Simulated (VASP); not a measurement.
Here is a VASP 6.6.1 calculation.

INCAR

```
SYSTEM = SiO2
  PREC = Accurate
  ENCUT = 600
  EDIFF = 1E-6
  ISMEAR = 0
  SIGMA = 0.01
  LREAL = .FALSE.
  LASPH = .TRUE.
  NELM = 60
  ALGO = Normal
  ISIF = 3
  LWAVE = .FALSE.
  LCHARG = .FALSE.
  GGA = PE
  IVDW = 12
  IBRION = 2
  NSW = 80
  EDIFFG = -0.01
```

Contents of KPOINTS:

```
Automatic mesh
0
G
  6 6 8
  0 0 0
```

POSCAR

```
SiO2
1.0
    4.1773000000      0.0000000000      0.0000000000
    0.0000000000      4.1773000000      0.0000000000
    0.0000000000      0.0000000000      2.6652000000
Si O
2 4
Direct
    0.0000000000      0.0000000000      0.0000000000
    0.5000000000      0.5000000000      0.5000000000
    0.3059000000      0.3059000000      0.0000000000
    0.1941000000      0.8059000000      0.5000000000
    0.6941000000      0.6941000000      0.0000000000
    0.8059000000      0.1941000000      0.5000000000
```

Potentials or basis: VASP PAW PBE potentials, release 64 (Si, O).

Launch:

```sh
$ cat potpaw_PBE.64/Si/POTCAR potpaw_PBE.64/O/POTCAR > POTCAR
$ mpirun -np 1 vasp_std > vasp.out
```

Question: Estimate the relaxed cell.

Answer: a = 4.198 Å, b = 4.198 Å, c = 2.685 Å, α = 90.00°, β = 90.00°, γ = 90.00°.

Question: What does it give for the dispersion energy per atom?

Answer: -0.236 eV.

Question: Estimate the band gap on the k mesh.

Answer: 5.30 eV.

The path:
```csv
step,energy change (eV),largest force (eV/Å),pressure (GPa),volume (Å³)
1,0.0000,0.0998,5.87,46.51
2,0.0135,0.2760,-7.26,48.44
3,-0.0151,0.0680,0.07,47.31
4,-0.0151,0.0649,0.18,47.29
5,-0.0154,0.0200,0.09,47.34
6,-0.0154,0.0006,0.11,47.33
```

A k mesh can miss the band edges. Zero-point motion and thermal expansion aren't in these numbers.

Time and hardware: the PBE+D3(BJ) cell relaxation behind this (6 atoms in its input) took 90 s of wall time on one MPI rank of AMD EPYC 9R45 (Zen 5). The host was shared with other jobs, which can slow a run.
